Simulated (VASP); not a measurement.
# ReS: single point with PBEsol

ReS:

```xyz
4
Lattice="3.5974 0.0000 0.0000 -1.7987 3.1155 0.0000 0.0000 0.0000 5.2622" Properties=species:S:1:pos:R:3 pbc="T T T"
Re    0.0000    0.0000    0.0000
Re    0.0000    0.0000    2.6311
S     0.0000    2.0770    1.3155
S     1.7987    1.0385    3.9466
```

- Program: VASP 6.6.1
- Task: single point
- Functional: PBEsol
- Potentials or basis: VASP PAW PBE potentials, release 64 (Re, S)
- Cutoff: 520 eV
- k mesh: 10 × 10 × 6
- Occupations: gaussian, width 0.05 eV
- Spin: collinear spin
- Starting moments: [0.05, 0.05, 0.0, 0.0] μB

```yaml
Pressure: -1.2 GPa
Band_gap_on_the_k_mesh: zero (filled and empty bands overlap)
Net_moment: 0.00 μB per cell
Valence_electrons_inside_the_program's_atomic_spheres: Re 6.13; S 3.63
```

Stress tensor (GPa, compression positive):
```
-1.13  0.00  0.00
 0.00 -1.13  0.00
 0.00  0.00 -1.21
```

Levels at points of the mesh, in eV from the Fermi level:
Spin up:
```tsv
k point	band 11	band 12	band 13	band 14	band 15	band 16
(0.00, 0.00, 0.00)	-2.35	-2.34	-2.34	1.13	1.13	2.15
(0.50, 0.00, 0.00)	-0.83	-0.58	-0.33	0.82	1.06	1.69
(0.00, 0.00, 0.50)	-2.02	-2.02	-1.70	-1.70	2.28	2.28
(0.50, 0.00, 0.50)	-0.35	-0.35	-0.26	-0.26	1.44	1.44
```
Spin down:
```csv
k point,band 10,band 11,band 12,band 13,band 14,band 15,band 16,band 17
"(0.00, 0.00, 0.00)",-3.23,-2.35,-2.34,-2.34,1.13,1.13,2.15,2.84
"(0.50, 0.00, 0.00)",-1.40,-0.83,-0.58,-0.33,0.82,1.06,1.69,3.83
"(0.00, 0.00, 0.50)",-2.02,-2.02,-2.02,-1.70,-1.70,2.28,2.28,2.28
"(0.50, 0.00, 0.50)",-2.59,-0.35,-0.35,-0.26,-0.26,1.44,1.44,2.75
```

Run time: 110 s on 1 thread of Intel(R) Xeon(R) Platinum 8488C (Sapphire Rapids) (shared host), peak memory 0.27 GiB.

Caveat: the PAW data sets were made with another functional, which shifts forces and pressure a little; spin-orbit coupling is left out, which moves the levels of the heavy elements.
